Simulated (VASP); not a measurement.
# Ni (Fm-3m) in VASP: single point with HSE06

Aim: the single point of Ni with HSE06.

Everything below comes from runs of VASP 6.6.1. Logs are shortened: lines on timing, memory, paths and dates and some standing lists are left out, and cuts for length are marked.

## Step 1: The cell of the first run

Symmetry: Fm-3m, No. 225, cubic system. The conventional cell has a = 3.502 Å, b = 3.502 Å, c = 3.502 Å, α = 90.00°, β = 90.00°, γ = 90.00°. Ni (site symmetry m-3m) has 12 Ni at 2.48 Å within 3.3 Å.

## Step 2: Single point, HSE06, collinear spin, ferromagnetic start

The input, POSCAR:

```
Ni
1.0
    0.0000000000      1.7511910369      1.7511910369
    1.7511910369      0.0000000000      1.7511910369
    1.7511910369      1.7511910369      0.0000000000
Ni
1
Direct
    0.0000000000      0.0000000000      0.0000000000
```

The input, INCAR.step1:

```
SYSTEM = Ni
ALGO = Normal ; EDIFF = 1E-5
ENCUT = 520 ; GGA = PE
ISIF = 2 ; ISMEAR = 0
ISPIN = 2 ; KPAR = 4
LASPH = .TRUE. ; LCHARG = .FALSE.
LMAXMIX = 4 ; LORBIT = 11
LREAL = .FALSE. ; LWAVE = .TRUE.
MAGMOM = 1.04 ; NBANDS = 15
NELM = 150 ; PREC = Accurate
SIGMA = 0.05
```

The input, INCAR.step2:

```
SYSTEM = Ni
ALGO = Normal ; EDIFF = 1E-7
ENCUT = 520 ; GGA = PE
HFSCREEN = 0.2079 ; ISIF = 2
ISMEAR = 0 ; ISPIN = 2
ISTART = 1 ; KPAR = 4
LASPH = .TRUE. ; LCHARG = .FALSE.
LHFCALC = .TRUE. ; LMAXMIX = 4
LORBIT = 11 ; LREAL = .FALSE.
LWAVE = .FALSE. ; MAGMOM = 1.04
NBANDS = 15 ; NELM = 150
PREC = Accurate ; PRECFOCK = Normal
SIGMA = 0.05
```

The input, KPOINTS:

```
k-points
0
G
  10 10 10
  0 0 0
```

Potentials or basis: VASP PAW PBE potentials, release 64 (Ni).

Command:

```console
$ cat potpaw_PBE.64/Ni/POTCAR > POTCAR
$ cp INCAR.step1 INCAR
$ mpirun -np 4 vasp_std > vasp.out
$ cp INCAR.step2 INCAR
$ mpirun -np 4 vasp_std > vasp.out
```

OUTCAR:

```text
SYSTEM = Ni
   EDIFF = 1E-7
   ENCUT = 520
   GGA = PE
   HFSCREEN = 0.2079
   ISIF = 2
   ISMEAR = 0
   ISPIN = 2
   ISTART = 1
   LASPH = .TRUE.
   LHFCALC = .TRUE.
   LORBIT = 11
   LREAL = .FALSE.
   NELM = 150
   PREC = Accurate
   PRECFOCK = Normal

 ion  position               nearest neighbor table
   1  0.000  0.000  0.000-

  LATTYP: Found a face centered cubic cell.
 ALAT       =     3.5023820738

  Lattice vectors:

 A1 = (   0.0000000000,   1.7511910369,   1.7511910369)
 A2 = (   1.7511910369,   0.0000000000,   1.7511910369)
 A3 = (   1.7511910369,   1.7511910369,   0.0000000000)

Analysis of symmetry for initial positions (statically):
=====================================================================
 Subroutine PRICEL returns:
 Original cell was already a primitive cell.

 Routine SETGRP: Setting up the symmetry group for a
 face centered cubic supercell.

 Subroutine GETGRP returns: Found 48 space group operations
 (whereof 48 operations were pure point group operations)
 out of a pool of 48 trial point group operations.

The static configuration has the point symmetry O_h .

Analysis of symmetry for dynamics (positions and initial velocities):
=====================================================================
 Subroutine PRICEL returns:
 Original cell was already a primitive cell.

 Routine SETGRP: Setting up the symmetry group for a
 face centered cubic supercell.

 Subroutine GETGRP returns: Found 48 space group operations
 (whereof 48 operations were pure point group operations)
 out of a pool of 48 trial point group operations.

The dynamic configuration has the point symmetry O_h .

Analysis of structural, dynamic, and magnetic symmetry:
=====================================================================
 Subroutine PRICEL returns:
 Original cell was already a primitive cell.

 Routine SETGRP: Setting up the symmetry group for a
 face centered cubic supercell.

 Subroutine GETGRP returns: Found 48 space group operations
 (whereof 48 operations were pure point group operations)
 out of a pool of 48 trial point group operations.

The overall configuration has the point symmetry O_h .

 Subroutine INISYM returns: Found 48 space group operations
 (whereof 48 operations are pure point group operations),
 and found     1 'primitive' translations

----------------------------------------------------------------------------------------

                                     Primitive cell

  volume of cell :      10.7407

  direct lattice vectors                    reciprocal lattice vectors
     0.000000000  1.751191037  1.751191037    -0.285519963  0.285519963  0.285519963
     1.751191037  0.000000000  1.751191037     0.285519963 -0.285519963  0.285519963
[... 133 lines left out ...]
  ext. energy  EPLUGINS =         0.00000000
  ---------------------------------------------------
  free energy    TOTEN  =        -6.34434299 eV

  energy without entropy =       -6.34327450  energy(sigma->0) =       -6.34380874

 E-fermi :   9.5837     XC(G=0): -10.8016

 val. band max:        9.5790227275   @ k =   0.4000   0.2000   0.0000
 cond. band min:       9.6382894421   @ k =   0.4000   0.4000   0.0000
 fundamental gap:      0.0592667145
 Fermi energy:         9.5837015616

 spin component 1

 k-point     1 :       0.0000    0.0000    0.0000
  band No.  band energies     occupation
      1      -0.6463      1.00000
      2       4.8376      1.00000
      3       4.8376      1.00000
      4       4.8376      1.00000
      5       6.2472      1.00000
      6       6.2472      1.00000
      7      34.6347      0.00000
      8      38.7576      0.00000
      9      38.7576      0.00000
     10      38.7576      0.00000
     11      41.7979      0.00000
     12      41.7979      0.00000
     13      41.7979      0.00000
     14      44.4993      0.00000
[... 403 lines left out ...]
      4       6.2815      1.00000
      5       6.9422      1.00000
      6       8.8455      1.00000
      7      24.6361      0.00000
      8      25.8196      0.00000
      9      27.7912      0.00000
     10      32.2064      0.00000
     11      36.9157      0.00000
     12      51.7519      0.00000
     13      52.2849      0.00000
     14      57.4490      0.00000
     15      58.6024      0.00000

 [... further k-points ...]

 spin component 2

 k-point     1 :       0.0000    0.0000    0.0000
  band No.  band energies     occupation
      1      -1.0574      1.00000
      2       7.1839      1.00000
      3       7.1840      1.00000
      4       7.3734      1.00000
      5       7.3734      1.00000
      6       7.3734      1.00000
      7      34.0111      0.00000
      8      38.5581      0.00000
      9      38.5581      0.00000
     10      38.5581      0.00000
     11      42.0707      0.00000
     12      42.0707      0.00000
     13      42.0707      0.00000
     14      44.2674      0.00000
[... 403 lines left out ...]
      4       7.7178      1.00000
      5       9.8100      0.00000
      6      10.3482      0.00000
      7      24.7506      0.00000
      8      25.8088      0.00000
      9      27.7265      0.00000
     10      32.4287      0.00000
     11      36.9831      0.00000
     12      51.5687      0.00000
     13      52.0371      0.00000
     14      57.2676      0.00000
     15      58.4007      0.00000

 [... further k-points ...]

------------------------ aborting loop because EDIFF is reached ----------------------------------------

  FORCE on cell =-STRESS in cart. coord.  units (eV):
  Direction    XX          YY          ZZ          XY          YZ          ZX
  --------------------------------------------------------------------------------------
  -------------------------------------------------------------------------------------
  Total       -0.0222070     -0.0222070     -0.0222070      0.0000000     -0.0000000     -0.0000000
  in kB       -3.3126047     -3.3126047     -3.3126047      0.0000000     -0.0000000     -0.0000000
  external PRESSURE =      -3.3126047 kB  Pullay stress =       0.0000000 kB

 VOLUME and BASIS-vectors are now :
 -----------------------------------------------------------------------------
  energy-cutoff  :      520.00
  volume of cell :       10.74
      direct lattice vectors                 reciprocal lattice vectors
     0.000000000  1.751191037  1.751191037    -0.285519963  0.285519963  0.285519963
     1.751191037  0.000000000  1.751191037     0.285519963 -0.285519963  0.285519963
     1.751191037  1.751191037  0.000000000     0.285519963  0.285519963 -0.285519963

 POSITION                                       TOTAL-FORCE (eV/Angst)
 -----------------------------------------------------------------------------------
      0.00000      0.00000      0.00000        -0.000000     -0.000000     -0.000000
 -----------------------------------------------------------------------------------
    total drift:                                0.000001     -0.000000     -0.000000

  FREE ENERGIE OF THE ION-ELECTRON SYSTEM (eV)
  ---------------------------------------------------
  free  energy   TOTEN  =        -6.3443429894 eV

  energy  without entropy=       -6.3432744988  energy(sigma->0) =       -6.34380874

 total charge

# of ion       s       p       d       tot
------------------------------------------
    1        0.499   0.501   8.378   9.378

 magnetization (x)

# of ion       s       p       d       tot
------------------------------------------
    1       -0.024  -0.075   0.910   0.811
```

OUTCAR.step1:

```text
SYSTEM = Ni
   EDIFF = 1E-5
   ENCUT = 520
   GGA = PE
   ISIF = 2
   ISMEAR = 0
   ISPIN = 2
[... 1106 lines left out ...]
    total drift:                                0.000000     -0.000000     -0.000000

  FREE ENERGIE OF THE ION-ELECTRON SYSTEM (eV)
  ---------------------------------------------------
  free  energy   TOTEN  =        -5.4718989583 eV

  energy  without entropy=       -5.4694285874  energy(sigma->0) =       -5.47066377

 total charge

# of ion       s       p       d       tot
------------------------------------------
    1        0.506   0.513   8.313   9.331

 magnetization (x)

# of ion       s       p       d       tot
------------------------------------------
    1       -0.003  -0.022   0.756   0.731
```

OSZICAR.step1:

```text
N       E                     dE             d eps       ncg     rms          rms(c)
DAV:   1     0.334925583740E+02    0.33493E+02   -0.41804E+03  2988   0.877E+02
DAV:   2    -0.501904316758E+01   -0.38512E+02   -0.35469E+02  3219   0.163E+02
DAV:   3    -0.648727856072E+01   -0.14682E+01   -0.14558E+01  3422   0.311E+01
DAV:   4    -0.649667809378E+01   -0.93995E-02   -0.93969E-02  3494   0.236E+00
DAV:   5    -0.649678709462E+01   -0.10900E-03   -0.10900E-03  3541   0.226E-01    0.101E+01
DAV:   6    -0.579844514550E+01    0.69834E+00   -0.12980E+01  4024   0.401E+01    0.579E+00
DAV:   7    -0.548928337801E+01    0.30916E+00   -0.21423E+00  3641   0.148E+01    0.206E+00
DAV:   8    -0.547526940565E+01    0.14014E-01   -0.21065E-02  3662   0.102E+00    0.101E+00
DAV:   9    -0.547232054590E+01    0.29489E-02   -0.30139E-03  4273   0.374E-01    0.258E-01
DAV:  10    -0.547193324892E+01    0.38730E-03   -0.39240E-04  4660   0.117E-01    0.620E-02
DAV:  11    -0.547189836108E+01    0.34888E-04   -0.72864E-05  3648   0.593E-02    0.341E-02
DAV:  12    -0.547189895835E+01   -0.59727E-06   -0.17772E-06  2210   0.114E-02
   1 F= -.54718990E+01 E0= -.54706638E+01  d E =-.247037E-02  mag=     0.7219
```

It took 52 min on 4 MPI ranks of Intel Xeon Platinum 8259CL at 2.50GHz (Skylake/Cascade Lake), shared host; peak memory 0.23 GiB.

Results:

```
Free energy                                           : -6.3443 eV
Pressure                                              : -0.3 GPa
Net moment                                            : 0.78 μB per cell
Site moments                                          : Ni +0.81 μB
Valence electrons inside the program's atomic spheres : Ni 9.38
```

Caveat: the PAW data sets were made with another functional, which shifts forces and pressure a little.
